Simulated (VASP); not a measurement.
A run of VASP 6.6.1 is set up as follows.

File INCAR:

```
SYSTEM = BN
PREC = Accurate
ENCUT = 600
EDIFF = 1E-6
ISMEAR = 0
SIGMA = 0.01
LREAL = .False.
LASPH = .True.
NELM = 120
ALGO = Normal
ISIF = 2
LWAVE = .False.
LCHARG = .False.
GGA = PE
NBANDS = 16
GGA_COMPAT = .False.
```

The input KPOINTS:

```
regular mesh
0
Gamma
  9 9 4
  0 0 0
```

File POSCAR:

```
BN
1.0
    2.4913353474      0.0000000000      0.0000000000
   -1.2456676737      2.1575597002      0.0000000000
    0.0000000000      0.0000000000      4.0010591824
B N
2 2
Direct
    0.0000000000      0.0000000000      0.0000000000
    0.0000000000      0.0000000000      0.5000000000
    0.3333333333      0.6666666667      0.2500000000
    0.6666666667      0.3333333333      0.7500000000
```

Potentials or basis: VASP PAW PBE potentials, release 64 (B, N).

Command:

```bash
$ cat potpaw_PBE.64/B/POTCAR potpaw_PBE.64/N/POTCAR > POTCAR
$ mpirun -np 1 vasp_std > vasp.out
```

Question: Predict the band gap on the k mesh.

Answer: 1.61 eV, indirect (least direct gap 5.38 eV).

Question: What does it give for the pressure?

Answer: 4.3 GPa.

Stress tensor (GPa, compression positive):
```
3.61 0.00 0.00
0.00 3.61 0.00
0.00 0.00 5.76
```

A k mesh can miss the band edges.

Cost: the PBE single point behind this (4 atoms in its input) needed 17 s of wall time on one MPI rank of Intel Xeon 8259CL. The host was shared, so the time is rough.
